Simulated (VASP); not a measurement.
# Nb3Si2O (P6/mmm) in VASP: single point with PBE

Aim: the single point of Nb3Si2O with PBE.

Everything below comes from runs of VASP 6.6.1. Logs are shortened: lines on timing, memory, paths and dates and some standing lists are left out, and cuts for length are marked.

## Step 1: The cell of the first run

The structure is hexagonal, space group P6/mmm (No. 191). Conventional cell: a = 4.689 Å, b = 4.689 Å, c = 4.910 Å, α = 90.00°, β = 90.00°, γ = 120.00°. Within 3.2 Å of Nb (site symmetry -6m2) lie 2 Si at 2.45 Å and 3 Nb at 2.71 Å and 3 O at 2.71 Å. Within 3.2 Å of Nb (site symmetry 6/mmm) lie 2 O at 2.45 Å and 6 Si at 2.71 Å. Si (site symmetry -6m2) has 5 Nb at 2.45 to 2.71 Å and 3 Si at 2.71 Å within 3.2 Å. Within 3.2 Å of O (site symmetry 6/mmm) lie 8 Nb at 2.45 to 2.71 Å.

The cell was generated, and may not be a known phase.

## Step 2: Single point, PBE

INCAR reads:

```
PREC = Accurate ; ENCUT = 600
EDIFF = 1E-6 ; ISMEAR = 0
SIGMA = 0.2 ; LREAL = False
LASPH = True ; NELM = 120
ALGO = Normal ; ISIF = 2
LWAVE = False ; LCHARG = False
GGA = PE ; NBANDS = 36
GGA_COMPAT = False
```

KPOINTS reads:

```
regular mesh
0
Gamma
  4 4 4
```

POSCAR reads:

```
Nb3Si2O
1.0
    4.6885495740     -0.0000000027      0.0000000000
   -2.3442747846      4.0604030393      0.0000000000
    0.0000000000      0.0000000000      4.9098840548
Nb Si O
3 2 1
Direct
    0.3333333333      0.6666666667      0.5000000000
    0.6666666667      0.3333333333      0.5000000000
    0.0000000000      0.0000000000      0.0000000000
    0.3333333333      0.6666666667      0.0000000000
    0.6666666667      0.3333333333      0.0000000000
    0.0000000000      0.0000000000      0.5000000000
```

Potentials or basis: VASP PAW PBE potentials, release 64 (Nb_sv, Si, O).

Launch:

```
$ cat potpaw_PBE.64/Nb_sv/POTCAR potpaw_PBE.64/Si/POTCAR potpaw_PBE.64/O/POTCAR > POTCAR
$ mpirun -np 1 vasp_std > vasp.out
```

OUTCAR:

```text
PREC = Accurate
   ENCUT = 600
   EDIFF = 1E-6
   ISMEAR = 0
   LREAL = False
   LASPH = True
   NELM = 120
   ISIF = 2
   GGA = PE

 ion  position               nearest neighbor table
   1  0.333  0.667  0.500-   4 2.45   4 2.45   2 2.71   2 2.71   2 2.71
   2  0.667  0.333  0.500-   5 2.45   5 2.45   1 2.71   1 2.71   1 2.71
   3  0.000  0.000  0.000-   6 2.45   6 2.45   4 2.71   5 2.71   4 2.71   5 2.71   5 2.71   4 2.71

   4  0.333  0.667  0.000-   1 2.45   1 2.45   5 2.71   3 2.71   5 2.71   3 2.71   3 2.71   5 2.71

   5  0.667  0.333  0.000-   2 2.45   2 2.45   4 2.71   3 2.71   4 2.71   3 2.71   3 2.71   4 2.71

   6  0.000  0.000  0.500-   3 2.45   3 2.45

  LATTYP: Found a hexagonal cell.
 ALAT       =     4.6885495740
 C/A-ratio  =     1.0472074524

  Lattice vectors:

 A1 = (   4.6885495740,  -0.0000000027,   0.0000000000)
 A2 = (  -2.3442747846,   4.0604030393,   0.0000000000)
 A3 = (   0.0000000000,   0.0000000000,   4.9098840548)

Analysis of symmetry for initial positions (statically):
=====================================================================
 Subroutine PRICEL returns:
 Original cell was already a primitive cell.

 Routine SETGRP: Setting up the symmetry group for a
 hexagonal supercell.

 Subroutine GETGRP returns: Found 24 space group operations
 (whereof 24 operations were pure point group operations)
 out of a pool of 24 trial point group operations.

The static configuration has the point symmetry D_6h.

Analysis of symmetry for dynamics (positions and initial velocities):
=====================================================================
 Subroutine PRICEL returns:
 Original cell was already a primitive cell.

 Routine SETGRP: Setting up the symmetry group for a
 hexagonal supercell.

 Subroutine GETGRP returns: Found 24 space group operations
 (whereof 24 operations were pure point group operations)
 out of a pool of 24 trial point group operations.

The dynamic configuration has the point symmetry D_6h.

 Subroutine INISYM returns: Found 24 space group operations
 (whereof 24 operations are pure point group operations),
 and found     1 'primitive' translations

----------------------------------------------------------------------------------------

                                     Primitive cell

  volume of cell :      93.4714

  direct lattice vectors                    reciprocal lattice vectors
     4.688549574 -0.000000003  0.000000000     0.213285577  0.123140485  0.000000000
    -2.344274785  4.060403039  0.000000000     0.000000000  0.246280970  0.000000000
     0.000000000  0.000000000  4.909884055     0.000000000  0.000000000  0.203670797

  length of vectors
     4.688549574  4.688549574  4.909884055     0.246280970  0.246280970  0.203670797

  position of ions in fractional coordinates (direct lattice)
     0.333333333  0.666666667  0.500000000
     0.666666667  0.333333333  0.500000000
     0.000000000  0.000000000  0.000000000
     0.333333333  0.666666667  0.000000000
     0.666666667  0.333333333  0.000000000
     0.000000000  0.000000000  0.500000000

  ion indices of the primitive-cell ions
   primitive index   ion index
                 1           1
                 2           2
                 3           3
                 4           4
                 5           5
                 6           6

----------------------------------------------------------------------------------------

 KPOINTS: regular mesh

Automatic generation of k-mesh.
 Grid dimensions read from file:
 generate k-points for:    4    4    4

 Generating k-lattice:

  Cartesian coordinates                     Fractional coordinates (reciprocal lattice)
     0.053321394  0.030785121  0.000000000     0.250000000 -0.000000000  0.000000000
     0.000000000  0.061570243  0.000000000     0.000000000  0.250000000  0.000000000
     0.000000000  0.000000000  0.050917699     0.000000000  0.000000000  0.250000000

  Length of vectors
     0.061570243  0.061570243  0.050917699

  Shift w.r.t. Gamma in fractional coordinates (k-lattice)
     0.000000000  0.000000000  0.000000000

 Subroutine IBZKPT returns following result:
 ===========================================

 Found     12 irreducible k-points:

 Following reciprocal coordinates:
            Coordinates               Weight
  0.000000  0.000000  0.000000      1.000000
  0.250000 -0.000000  0.000000      6.000000
  0.500000 -0.000000  0.000000      3.000000
  0.250000  0.250000  0.000000      6.000000
  0.000000  0.000000  0.250000      2.000000
  0.250000 -0.000000  0.250000     12.000000
  0.500000 -0.000000  0.250000      6.000000
  0.250000  0.250000  0.250000     12.000000
  0.000000  0.000000  0.500000      1.000000
  0.250000 -0.000000  0.500000      6.000000
  0.500000 -0.000000  0.500000      3.000000
  0.250000  0.250000  0.500000      6.000000
   k-points           NKPTS =     12   k-points in BZ     NKDIM =     12   number of bands    NBANDS=     36
   number of dos      NEDOS =    301   number of ions     NIONS =      6
   total plane-waves  NPLWV =  64000
   dimension x,y,z NGX =    40 NGY =   40 NGZ =   40
   dimension x,y,z NGXF=    80 NGYF=   80 NGZF=   80
   ions per type =               3   2   1
   NGX,Y,Z   is equivalent  to a cutoff of  14.18, 14.18, 13.54 a.u.
   NGXF,Y,Z  is equivalent  to a cutoff of  28.37, 28.37, 27.09 a.u.
 SYSTEM =  unknown system
   PREC   = accura    normal or accurate (medium, high low for compatibility)
   ISTART =      0    job   : 0-new  1-cont  2-samecut
   ICHARG =      2    charge: 1-file 2-atom 10-const
   ISPIN  =      1    spin polarized calculation?
   LNONCOLLINEAR =      F non collinear calculations
   LSORBIT =      F    spin-orbit coupling
   LASPH  =      T    aspherical Exc in radial PAW
   ENCUT  =  600.0 eV  44.10 Ry    6.64 a.u.   9.36  9.36  9.81*2*pi/ulx,y,z
   NELM   =    120;   NELMIN=  2; NELMDL= -5     # of ELM steps
   EDIFF  = 0.1E-05   stopping-criterion for ELM
   LREAL  =      F    real-space projection
   EDIFFG = 0.1E-04   stopping-criterion for IOM
   NSW    =      0    number of steps for IOM
   IBRION =     -1    ionic relax: 0-MD 1-quasi-New 2-CG
   NFREE  =      0    steps in history (QN), initial steepest desc. (CG)
   ISIF   =      2    stress and relaxation
   ISYM   =      2    0-nonsym 1-usesym 2-fastsym
   POTIM  = 0.5000    time-step for ionic-motion
   TEBEG  =    0.0;   TEEND  =   0.0 temperature during run
   PSTRESS=    0.0 pullay stress
   NELECT =      53.0000    total number of electrons
   NUPDOWN=      -1.0000    fix difference up-down
   EMIN   =  10.00;   EMAX   =-10.00  energy-range for DOS
   EFERMI =   0.00;   METHOD = LEGACY
   ISMEAR =     0;   SIGMA  =   0.20  broadening in eV -4-tet -1-fermi 0-gaus
   EFERMI_NEDOS =   21; number of points for ismear=-14 and -15
   IALGO  =     38    algorithm
   IMIX   =      4    mixing-type and parameters
     AMIX     =   0.40;   BMIX     =  1.00
     AMIX_MAG =   1.60;   BMIX_MAG =  1.00
  volume/ion in A,a.u.               =      15.58       105.13
  Fermi-wavevector in a.u.,A,eV,Ry     =   1.355004  2.560586 24.980774  1.836035
  Thomas-Fermi vector in A             =   2.482128
   LORBIT       =      0    0 simple, 1 ext, 2 COOP (PROOUT), +10 PAW based schemes
   GGA     = PE    functional components
   LHFCALC =     F    Hartree Fock is set to
   AEXX    =    0.0000 exact exchange contribution
   IVDW    =     0    specifies the selected vdW correction
   LEPSILON=     F    determine dielectric tensor
   LRPA    =     F    only Hartree local field effects (RPA)
 non-spin polarized calculation
 Gauss-broadening in eV      SIGMA  =   0.20
  energy-cutoff  :      600.00
  volume of cell :       93.47
 maximum number of plane-waves:      3140
 NGX is ok and might be reduce to    40

 number of electron      53.0000001 magnetization

 Free energy of the ion-electron system (eV)
  ---------------------------------------------------
  ext. energy  EPLUGINS =         0.00000000
  ---------------------------------------------------
  free energy    TOTEN  =       -45.70863328 eV

  energy without entropy =      -45.59762078  energy(sigma->0) =      -45.65312703

 E-fermi :  10.2054     XC(G=0): -11.7959

 val. band max:       10.1883630950   @ k =   0.2500  -0.0000   0.0000
 cond. band min:      10.2720445669   @ k =   0.0000   0.0000   0.2500
 fundamental gap:      0.0836814719
 Fermi energy:        10.2053765504

 k-point     1 :       0.0000    0.0000    0.0000
  band No.  band energies     occupation
      1     -45.5871      2.00000
      2     -44.6624      2.00000
      3     -44.3793      2.00000
      4     -21.8969      2.00000
      5     -21.4873      2.00000
      6     -21.4873      2.00000
[... 28 lines left out ...]
     35      13.3167      0.00000
     36      13.3169      0.00000

 k-point     2 :       0.2500   -0.0000    0.0000
  band No.  band energies     occupation
      1     -45.5869      2.00000
      2     -44.6271      2.00000
      3     -44.4161      2.00000
      4     -21.8937      2.00000
      5     -21.4944      2.00000
      6     -21.4916      2.00000
[... 28 lines left out ...]
     35      12.8569      0.00000
     36      13.3698      0.00000

 k-point     3 :       0.5000   -0.0000    0.0000
  band No.  band energies     occupation
      1     -45.5867      2.00000
      2     -44.5695      2.00000
      3     -44.4751      2.00000
      4     -21.8906      2.00000
      5     -21.4995      2.00000
      6     -21.4962      2.00000
[... 28 lines left out ...]
     35      12.8194      0.00000
     36      13.3619      0.00000

 k-point     4 :       0.2500    0.2500    0.0000
  band No.  band energies     occupation
      1     -45.5867      2.00000
      2     -44.5695      2.00000
      3     -44.4751      2.00000
      4     -21.8907      2.00000
      5     -21.4987      2.00000
      6     -21.4944      2.00000
[... 28 lines left out ...]
     35      12.7856      0.00000
     36      14.4461      0.00000

 k-point     5 :       0.0000    0.0000    0.2500
  band No.  band energies     occupation
      1     -45.5870      2.00000
      2     -44.6624      2.00000
      3     -44.3792      2.00000
      4     -21.8994      2.00000
      5     -21.4866      2.00000
      6     -21.4866      2.00000
[... 28 lines left out ...]
     35      13.8135      0.00000
     36      13.8136      0.00000

 k-point     6 :       0.2500   -0.0000    0.2500
  band No.  band energies     occupation
      1     -45.5868      2.00000
      2     -44.6270      2.00000
      3     -44.4160      2.00000
      4     -21.8986      2.00000
      5     -21.4964      2.00000
      6     -21.4894      2.00000
[... 28 lines left out ...]
     35      13.3229      0.00000
     36      13.4631      0.00000

 k-point     7 :       0.5000   -0.0000    0.2500
  band No.  band energies     occupation
      1     -45.5867      2.00000
      2     -44.5694      2.00000
      3     -44.4750      2.00000
      4     -21.8983      2.00000
      5     -21.5047      2.00000
      6     -21.4925      2.00000
[... 28 lines left out ...]
     35      13.2885      0.00000
     36      14.0726      0.00000

 k-point     8 :       0.2500    0.2500    0.2500
  band No.  band energies     occupation
      1     -45.5867      2.00000
      2     -44.5694      2.00000
      3     -44.4750      2.00000
      4     -21.8990      2.00000
      5     -21.5017      2.00000
      6     -21.4941      2.00000
[... 28 lines left out ...]
     35      13.4962      0.00000
     36      14.5128      0.00000

 k-point     9 :       0.0000    0.0000    0.5000
  band No.  band energies     occupation
      1     -45.5869      2.00000
      2     -44.6623      2.00000
      3     -44.3790      2.00000
      4     -21.9018      2.00000
      5     -21.4858      2.00000
      6     -21.4858      2.00000
[... 28 lines left out ...]
     35      14.3426      0.00000
     36      14.3428      0.00000

 k-point    10 :       0.2500   -0.0000    0.5000
  band No.  band energies     occupation
      1     -45.5868      2.00000
      2     -44.6269      2.00000
      3     -44.4158      2.00000
      4     -21.9034      2.00000
      5     -21.4985      2.00000
      6     -21.4873      2.00000
[... 28 lines left out ...]
     35      13.1840      0.00000
     36      14.0249      0.00000

 k-point    11 :       0.5000   -0.0000    0.5000
  band No.  band energies     occupation
      1     -45.5866      2.00000
      2     -44.5692      2.00000
      3     -44.4749      2.00000
      4     -21.9060      2.00000
      5     -21.5099      2.00000
      6     -21.4888      2.00000
[... 28 lines left out ...]
     35      13.1027      0.00000
     36      14.5953      0.00000

 k-point    12 :       0.2500    0.2500    0.5000
  band No.  band energies     occupation
      1     -45.5866      2.00000
      2     -44.5693      2.00000
      3     -44.4749      2.00000
      4     -21.9073      2.00000
      5     -21.5047      2.00000
      6     -21.4938      2.00000
[... 28 lines left out ...]
     35      13.4804      0.00000
     36      14.4599      0.00000

------------------------ aborting loop because EDIFF is reached ----------------------------------------

  FORCE on cell =-STRESS in cart. coord.  units (eV):
  Direction    XX          YY          ZZ          XY          YZ          ZX
  --------------------------------------------------------------------------------------
  -------------------------------------------------------------------------------------
  Total       -0.2053345     -0.2053345     -0.2190195     -0.0000000     -0.0000000      0.0000000
  in kB       -3.5196025     -3.5196025     -3.7541746     -0.0000000     -0.0000000      0.0000000
  external PRESSURE =      -3.5977932 kB  Pullay stress =       0.0000000 kB

 VOLUME and BASIS-vectors are now :
 -----------------------------------------------------------------------------
  energy-cutoff  :      600.00
  volume of cell :       93.47
      direct lattice vectors                 reciprocal lattice vectors
     4.688549574 -0.000000003  0.000000000     0.213285577  0.123140485  0.000000000
    -2.344274785  4.060403039  0.000000000     0.000000000  0.246280970  0.000000000
     0.000000000  0.000000000  4.909884055     0.000000000  0.000000000  0.203670797

 POSITION                                       TOTAL-FORCE (eV/Angst)
 -----------------------------------------------------------------------------------
      0.00000      2.70694      2.45494        -0.000000     -0.000000      0.000000
      2.34427      1.35347      2.45494         0.000000      0.000000      0.000000
      0.00000      0.00000      0.00000        -0.000000     -0.000000      0.000000
      0.00000      2.70694      0.00000        -0.000000      0.000000      0.000000
      2.34427      1.35347      0.00000        -0.000000     -0.000000      0.000000
      0.00000      0.00000      2.45494        -0.000000     -0.000000      0.000000
 -----------------------------------------------------------------------------------
    total drift:                               -0.000000      0.000000      0.000000

  FREE ENERGIE OF THE ION-ELECTRON SYSTEM (eV)
  ---------------------------------------------------
  free  energy   TOTEN  =       -45.7086332772 eV

  energy  without entropy=      -45.5976207782  energy(sigma->0) =      -45.65312703
```

Wall time 78 s (1 thread of Intel Xeon 8481C, shared host); peak memory 0.25 GiB.

Results:

| Quantity | Value |
| --- | --- |
| Free energy | -45.7086 eV |
| Pressure | -0.4 GPa |
| Band gap on the k mesh | zero (an odd number of electrons rules out a gap without spin polarisation) |

Caveat: the k points lie up to 0.39 Å⁻¹ apart, too coarse for converged energies and pressures of a metal; an odd number of electrons without spin polarisation forces a metal; a magnetic or distorted state may lie lower.

The gap in the log of VASP goes by the Fermi energy; the results here count the filled bands.